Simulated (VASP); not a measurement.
# MoSeS in VASP: single point with PBEsol+D4

Aim: the single point of MoSeS with PBEsol+D4.

Everything below comes from runs of VASP 6.6.1. Logs are shortened: lines on timing, memory, paths and dates and some standing lists are left out, and cuts for length are marked.

## (1) The cell of the first run

The cell holds a slab with vacuum, 3 atoms: a = 3.250 Å, b = 3.250 Å, c = 24.760 Å, α = 90.00°, β = 90.00°, γ = 120.00°.

## (2) Single point, PBEsol+D4

File INCAR:

```
SYSTEM = MoSeS
ALGO = Normal
DIPOL = 0.5 0.5 0.625
EDIFF = 1E-6
ENCUT = 400
GGA = PS
GGA_COMPAT = .FALSE.
IDIPOL = 3
ISIF = 2
ISMEAR = 0
IVDW = 13
LASPH = .TRUE.
LCHARG = .FALSE.
LDIPOL = .TRUE.
LREAL = .FALSE.
LWAVE = .FALSE.
NBANDS = 20
NELM = 120
NELMDL = -8
PREC = Accurate
SIGMA = 0.04
```

File KPOINTS:

```
k-points
0
G
  12 12 1
  0 0 0
```

File POSCAR:

```
MoSeS
1.0
    3.2499137786      0.0000000000      0.0000000000
   -1.6249568893      2.8145078924      0.0000000000
    0.0000000000      0.0000000000     24.7600000000
S Mo Se
1 1 1
Direct
    0.3333333333      0.6666666667      0.5616707972
    0.6666666667      0.3333333333      0.6225224374
    0.3333333333      0.6666666667      0.6902336311
```

Potentials or basis: VASP PAW PBE potentials, release 64 (S, Mo_sv, Se).

On the command line:

```
$ cat potpaw_PBE.64/S/POTCAR potpaw_PBE.64/Mo_sv/POTCAR potpaw_PBE.64/Se/POTCAR > POTCAR
$ mpirun -np 1 vasp_std > vasp.out
```

OUTCAR:

```text
SYSTEM = MoSeS
   EDIFF = 1E-6
   ENCUT = 400
   GGA = PS
   ISIF = 2
   ISMEAR = 0
   IVDW = 13
   LASPH = .TRUE.
   LREAL = .FALSE.
   NELM = 120
   NELMDL = -8
   PREC = Accurate

 ion  position               nearest neighbor table
   1  0.333  0.667  0.562-   2 2.41   2 2.41   2 2.41
   2  0.667  0.333  0.623-   1 2.41   1 2.41   1 2.41   3 2.52   3 2.52   3 2.52
   3  0.333  0.667  0.690-   2 2.52   2 2.52   2 2.52

  LATTYP: Found a hexagonal cell.
 ALAT       =     3.2499137786
 C/A-ratio  =     7.6186636590

  Lattice vectors:

 A1 = (   3.2499137786,   0.0000000000,   0.0000000000)
 A2 = (  -1.6249568893,   2.8145078924,   0.0000000000)
 A3 = (   0.0000000000,   0.0000000000,  24.7600000000)

Analysis of symmetry for initial positions (statically):
=====================================================================
 Subroutine PRICEL returns:
 Original cell was already a primitive cell.

 Routine SETGRP: Setting up the symmetry group for a
 hexagonal supercell.

 Subroutine GETGRP returns: Found  6 space group operations
 (whereof  6 operations were pure point group operations)
 out of a pool of 24 trial point group operations.

The static configuration has the point symmetry C_3v.

Analysis of symmetry for dynamics (positions and initial velocities):
=====================================================================
 Subroutine PRICEL returns:
 Original cell was already a primitive cell.

 Routine SETGRP: Setting up the symmetry group for a
 hexagonal supercell.

 Subroutine GETGRP returns: Found  6 space group operations
 (whereof  6 operations were pure point group operations)
 out of a pool of 24 trial point group operations.

The dynamic configuration has the point symmetry C_3v.

 Subroutine INISYM returns: Found  6 space group operations
 (whereof  6 operations are pure point group operations),
 and found     1 'primitive' translations

----------------------------------------------------------------------------------------

                                     Primitive cell

  volume of cell :     226.4774

  direct lattice vectors                    reciprocal lattice vectors
     3.249913779  0.000000000  0.000000000     0.307700471  0.177650950  0.000000000
    -1.624956889  2.814507892  0.000000000     0.000000000  0.355301899  0.000000000
     0.000000000  0.000000000 24.760000000     0.000000000  0.000000000  0.040387722

  length of vectors
     3.249913779  3.249913779 24.760000000     0.355301899  0.355301899  0.040387722

  position of ions in fractional coordinates (direct lattice)
     0.333333333  0.666666667  0.561670797
     0.666666667  0.333333333  0.622522437
     0.333333333  0.666666667  0.690233631

  ion indices of the primitive-cell ions
   primitive index   ion index
                 1           1
                 2           2
                 3           3

----------------------------------------------------------------------------------------

 KPOINTS: k-points

Automatic generation of k-mesh.
 Grid dimensions read from file:
 generate k-points for:   12   12    1

 Generating k-lattice:

  Cartesian coordinates                     Fractional coordinates (reciprocal lattice)
     0.025641706  0.014804246  0.000000000     0.083333333  0.000000000  0.000000000
     0.000000000  0.029608492  0.000000000     0.000000000  0.083333333  0.000000000
     0.000000000  0.000000000  0.040387722     0.000000000  0.000000000  1.000000000

  Length of vectors
     0.029608492  0.029608492  0.040387722

  Shift w.r.t. Gamma in fractional coordinates (k-lattice)
     0.000000000  0.000000000  0.000000000

 Subroutine IBZKPT returns following result:
 ===========================================

 Found     19 irreducible k-points:

 Following reciprocal coordinates:
            Coordinates               Weight
  0.000000  0.000000  0.000000      1.000000
  0.083333  0.000000  0.000000      6.000000
  0.166667  0.000000  0.000000      6.000000
  0.250000  0.000000  0.000000      6.000000
  0.333333 -0.000000  0.000000      6.000000
  0.416667  0.000000  0.000000      6.000000
[... 11 lines left out ...]
  0.333333  0.250000  0.000000     12.000000
  0.333333  0.333333  0.000000      2.000000
   k-points           NKPTS =     19   k-points in BZ     NKDIM =     19   number of bands    NBANDS=     20
   number of dos      NEDOS =    301   number of ions     NIONS =      3
   total plane-waves  NPLWV =  93312
   dimension x,y,z NGX =    24 NGY =   24 NGZ =  162
   dimension x,y,z NGXF=    48 NGYF=   48 NGZF=  324
   ions per type =               1   1   1
   NGX,Y,Z   is equivalent  to a cutoff of  12.28, 12.28, 10.88 a.u.
   NGXF,Y,Z  is equivalent  to a cutoff of  24.55, 24.55, 21.75 a.u.
 SYSTEM =  MoSeS
   PREC   = accura    normal or accurate (medium, high low for compatibility)
   ISTART =      0    job   : 0-new  1-cont  2-samecut
   ICHARG =      2    charge: 1-file 2-atom 10-const
   ISPIN  =      1    spin polarized calculation?
   LNONCOLLINEAR =      F non collinear calculations
   LSORBIT =      F    spin-orbit coupling
   LASPH  =      T    aspherical Exc in radial PAW
   ENCUT  =  400.0 eV  29.40 Ry    5.42 a.u.   5.30  5.30 40.38*2*pi/ulx,y,z
   NELM   =    120;   NELMIN=  2; NELMDL= -8     # of ELM steps
   EDIFF  = 0.1E-05   stopping-criterion for ELM
   LREAL  =      F    real-space projection
   EDIFFG = 0.1E-04   stopping-criterion for IOM
   NSW    =      0    number of steps for IOM
   IBRION =     -1    ionic relax: 0-MD 1-quasi-New 2-CG
   NFREE  =      0    steps in history (QN), initial steepest desc. (CG)
   ISIF   =      2    stress and relaxation
   ISYM   =      2    0-nonsym 1-usesym 2-fastsym
   POTIM  = 0.5000    time-step for ionic-motion
   TEBEG  =    0.0;   TEEND  =   0.0 temperature during run
   PSTRESS=    0.0 pullay stress
   NELECT =      26.0000    total number of electrons
   NUPDOWN=      -1.0000    fix difference up-down
   EMIN   =  10.00;   EMAX   =-10.00  energy-range for DOS
   EFERMI =   0.00;   METHOD = LEGACY
   ISMEAR =     0;   SIGMA  =   0.04  broadening in eV -4-tet -1-fermi 0-gaus
   EFERMI_NEDOS =   21; number of points for ismear=-14 and -15
   IALGO  =     38    algorithm
   IMIX   =      4    mixing-type and parameters
     AMIX     =   0.40;   BMIX     =  1.00
     AMIX_MAG =   1.60;   BMIX_MAG =  1.00
  volume/ion in A,a.u.               =      75.49       509.45
  Fermi-wavevector in a.u.,A,eV,Ry     =   0.795654  1.503568  8.613378  0.633065
  Thomas-Fermi vector in A             =   1.902024
   LORBIT       =      0    0 simple, 1 ext, 2 COOP (PROOUT), +10 PAW based schemes
   GGA     = PS    functional components
   LHFCALC =     F    Hartree Fock is set to
   AEXX    =    0.0000 exact exchange contribution
   IVDW    =    13    specifies the selected vdW correction
   LEPSILON=     F    determine dielectric tensor
   LRPA    =     F    only Hartree local field effects (RPA)
 non-spin polarized calculation
 Gauss-broadening in eV      SIGMA  =   0.04
  energy-cutoff  :      400.00
  volume of cell :      226.48
 maximum number of plane-waves:      4144
 NGX is ok and might be reduce to    24
   NGX = 11   NGY = 11   NGZ = 81

 dipolmoment           0.000000      0.000000      0.000020 electrons x Angstroem

 number of electron      26.0000003 magnetization

 dipolmoment           0.000000      0.000000     -0.034899 electrons x Angstroem

 Free energy of the ion-electron system (eV)
  ---------------------------------------------------
  ext. energy  EPLUGINS =         0.00000000
  ---------------------------------------------------
  free energy    TOTEN  =       -22.46291378 eV

  energy without entropy =      -22.46291378  energy(sigma->0) =      -22.46291378

 E-fermi :  -2.2896     XC(G=0):  -3.1508

 val. band max:       -2.6111289146   @ k =   0.0000   0.0000   0.0000
 cond. band min:      -1.1821857744   @ k =   0.3333   0.3333   0.0000
 fundamental gap:      1.4289431402
 Fermi energy:        -2.2895994042

 k-point     1 :       0.0000    0.0000    0.0000
  band No.  band energies     occupation
      1     -63.3963      2.00000
      2     -37.5842      2.00000
      3     -37.3971      2.00000
      4     -37.3971      2.00000
      5     -16.9392      2.00000
      6     -15.5528      2.00000
[... 12 lines left out ...]
     19       2.9515      0.00000
     20       3.0533      0.00000

 k-point     2 :       0.0833    0.0000    0.0000
  band No.  band energies     occupation
      1     -63.3943      2.00000
      2     -37.5801      2.00000
      3     -37.4185      2.00000
      4     -37.4020      2.00000
      5     -16.8408      2.00000
      6     -15.5066      2.00000
[... 12 lines left out ...]
     19       3.1561      0.00000
     20       3.1961      0.00000

 k-point     3 :       0.1667    0.0000    0.0000
  band No.  band energies     occupation
      1     -63.3890      2.00000
      2     -37.5684      2.00000
      3     -37.4759      2.00000
      4     -37.4153      2.00000
      5     -16.5597      2.00000
      6     -15.3753      2.00000
[... 12 lines left out ...]
     19       3.5525      0.00000
     20       3.6097      0.00000

 k-point     4 :       0.2500    0.0000    0.0000
  band No.  band energies     occupation
      1     -63.3817      2.00000
      2     -37.5537      2.00000
      3     -37.5522      2.00000
      4     -37.4332      2.00000
      5     -16.1409      2.00000
      6     -15.1826      2.00000
[... 12 lines left out ...]
     19       4.1211      0.00000
     20       4.2431      0.00000

 k-point     5 :       0.3333   -0.0000    0.0000
  band No.  band energies     occupation
      1     -63.3744      2.00000
      2     -37.6299      2.00000
      3     -37.5365      2.00000
      4     -37.4511      2.00000
      5     -15.6671      2.00000
      6     -14.9700      2.00000
[... 12 lines left out ...]
     19       4.7075      0.00000
     20       4.8933      0.00000

 k-point     6 :       0.4167    0.0000    0.0000
  band No.  band energies     occupation
      1     -63.3691      2.00000
      2     -37.6853      2.00000
      3     -37.5248      2.00000
      4     -37.4641      2.00000
      5     -15.2712      2.00000
      6     -14.7965      2.00000
[... 12 lines left out ...]
     19       4.8231      0.00000
     20       4.9977      0.00000

 k-point     7 :       0.5000    0.0000    0.0000
  band No.  band energies     occupation
      1     -63.3671      2.00000
      2     -37.7055      2.00000
      3     -37.5205      2.00000
      4     -37.4689      2.00000
      5     -15.1131      2.00000
      6     -14.7270      2.00000
[... 12 lines left out ...]
     19       5.0069      0.00000
     20       5.2358      0.00000
[... 162 lines left out ...]
 k-point    15 :       0.3333    0.1667    0.0000
  band No.  band energies     occupation
      1     -63.3671      2.00000
      2     -37.6671      2.00000
      3     -37.5206      2.00000
      4     -37.5083      2.00000
      5     -15.1346      2.00000
      6     -14.7185      2.00000
[... 12 lines left out ...]
     19       5.4335      0.00000
     20       5.9504      0.00000

 k-point    16 :       0.4167    0.1667    0.0000
  band No.  band energies     occupation
      1     -63.3654      2.00000
      2     -37.6805      2.00000
      3     -37.5169      2.00000
      4     -37.5165      2.00000
      5     -14.9967      2.00000
      6     -14.6535      2.00000
[... 12 lines left out ...]
     19       5.9555      0.00000
     20       6.3592      0.00000

 k-point    17 :       0.2500    0.2500    0.0000
  band No.  band energies     occupation
      1     -63.3671      2.00000
      2     -37.6489      2.00000
      3     -37.5268      2.00000
      4     -37.5205      2.00000
      5     -15.1416      2.00000
      6     -14.7155      2.00000
[... 12 lines left out ...]
     19       5.3578      0.00000
     20       5.7669      0.00000

 k-point    18 :       0.3333    0.2500    0.0000
  band No.  band energies     occupation
      1     -63.3644      2.00000
      2     -37.6530      2.00000
      3     -37.5573      2.00000
      4     -37.5147      2.00000
      5     -14.9291      2.00000
      6     -14.6094      2.00000
[... 12 lines left out ...]
     19       5.1951      0.00000
     20       6.3598      0.00000

 k-point    19 :       0.3333    0.3333    0.0000
  band No.  band energies     occupation
      1     -63.3635      2.00000
      2     -37.6309      2.00000
      3     -37.5922      2.00000
      4     -37.5125      2.00000
      5     -14.8529      2.00000
      6     -14.5663      2.00000
[... 12 lines left out ...]
     19       4.5248      0.00000
     20       6.7405      0.00000

------------------------ aborting loop because EDIFF is reached ----------------------------------------

 vacuum level on the upper side and lower side of the slab       (xc-potential included)        -0.348         0.326

  DFT-D4 for vdW energy calculation

  Edisp (eV):   -0.52189

  FORCE on cell =-STRESS in cart. coord.  units (eV):
  Direction    XX          YY          ZZ          XY          YZ          ZX
  --------------------------------------------------------------------------------------
  -------------------------------------------------------------------------------------
  Total      -1.75983    -1.75983    -0.00495     0.00000     0.00000     0.00000
  in kB     -12.44963   -12.44963    -0.03505     0.00000     0.00000     0.00000
  external pressure =       -8.31 kB  Pullay stress =        0.00 kB

 VOLUME and BASIS-vectors are now :
 -----------------------------------------------------------------------------
  energy-cutoff  :      400.00
  volume of cell :      226.48
      direct lattice vectors                 reciprocal lattice vectors
     3.249913779  0.000000000  0.000000000     0.307700471  0.177650950  0.000000000
    -1.624956889  2.814507892  0.000000000     0.000000000  0.355301899  0.000000000
     0.000000000  0.000000000 24.760000000     0.000000000  0.000000000  0.040387722

 POSITION                                       TOTAL-FORCE (eV/Angst)
 -----------------------------------------------------------------------------------
     -0.00000      1.87634     13.90697         0.000000     -0.000000      0.002996
      1.62496      0.93817     15.41366        -0.000000      0.000000     -0.066163
     -0.00000      1.87634     17.09018        -0.000000     -0.000000      0.063167
 -----------------------------------------------------------------------------------
    total drift:                               -0.000000      0.000000      0.000578

  FREE ENERGIE OF THE ION-ELECTRON SYSTEM (eV)
  ---------------------------------------------------
  free  energy   TOTEN  =       -22.9848051746 eV

  energy  without entropy=      -22.9848051746  energy(sigma->0) =      -22.98480517

 vacuum level on the upper side and lower side of the slab         2.667         3.358
```

Run time: 2.2 min. Hardware: 1 thread of Intel Xeon 8481C, shared host; peak memory 0.3 GiB.

Results:

```
Free energy                : -22.9848 eV
Largest force              : 0.066 eV/Å
Band gap on the k mesh     : 1.43 eV (least direct gap 1.54 eV)
Dispersion energy per atom : -0.174 eV
```

Forces in eV/Å, atoms in the order of the input:
```
S    0.000  0.000  0.003
Mo   0.000  0.000 -0.066
Se   0.000  0.000  0.063
```

Caveat: the PAW data sets were made with another functional, which shifts forces and pressure a little.
